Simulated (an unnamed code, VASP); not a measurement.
**GaP: VASP beside the unnamed code**

The input INCAR:

```
PREC = Accurate ; ENCUT = 450
EDIFF = 1E-7 ; ISMEAR = 0
SIGMA = 0.02 ; LREAL = F
LASPH = T ; NELM = 120
ALGO = Normal ; ISIF = 2
LWAVE = F ; LCHARG = F
GGA = PE ; IBRION = 2
NSW = 60 ; EDIFFG = -0.002
GGA_COMPAT = F ; NELMIN = 4
```

File KPOINTS:

```
regular mesh
0
Gamma
  8 8 8
```

Contents of POSCAR:

```
GaP
1.0
   -0.0172078221      2.7429268440      2.7601346661
    2.7429268440     -0.0172078221      2.7601346661
    2.7257190219      2.7257190219      0.0000000000
Ga P
1 1
Direct
    0.0000000000      0.0000000000      0.0000000000
    0.2500000000      0.2500000000      0.2500000000
```

Input for the unnamed code:

```yaml
crystal:
  lattice:
    - [-0.0172078221, 2.742926844, 2.7601346661]
    - [2.742926844, -0.0172078221, 2.7601346661]
    - [2.7257190219, 2.7257190219, 0.0]
  atoms:
    - { symbol: Ga, position: [0.0, 0.0, 0.0] }
    - { symbol: P, position: [0.25, 0.25, 0.25] }
basis:
  ecutwfc: 420
kpoints:
  mp_grid: { grid: [8, 8, 8] }
hamiltonian:
  xc: pbe
  pseudopotentials: { kind: paw, paw: { folder: soft_1 } }
scf:
  occupations: { method: gaussian, width: 0.02 }
output:
  forces: true
  stress: true
  eigenvalues: true
relax:
  adjacent_minimum: "off"
  f_tol: 0.002
  max_steps: 40
```

Change from the starting cell: strained cell.

Alike in both runs: task relaxation of the atoms; functional PBE; k mesh 8 × 8 × 8; occupations gaussian, width 0.02 eV; no spin polarisation.

```csv
,VASP,unnamed code
version,VASP 6.6.1,unnamed code
potentials or method,"VASP PAW PBE potentials, release 64 (Ga_d, P)","scalar-relativistic, plane waves, PAW"
plane-wave cutoff (eV),450,420
valence electrons in the cell,18,18
```

```tsv
	VASP	unnamed code	unnamed code less VASP
gap on the k mesh at the Fermi level, each at its own relaxed structure (eV)	1.48	1.48	+0.003
```

The unnamed code's warnings: stress scf threshold loose.

Cost of the runs:

|  | VASP | unnamed code |
| --- | --- | --- |
| wall time | not given | 4.2 s |
| run on | 1 core | 4 threads |
| processor | virtual AMD Turin | Intel Xeon Platinum 8488C (Sapphire Rapids) |
| launch command | `mpirun -np 1 vasp_std > vasp.out` | `dft run input.yaml --threads 4 --pin off --max-ram 10240MiB --backend cpu --events-out ev --progress --plain --runs-dir out` |

Each run was timed once on a shared host, so it is rough. The unnamed code's time covers its whole relaxation, of 4 steps. The unnamed code was a development build. These times show the scale of the cost.
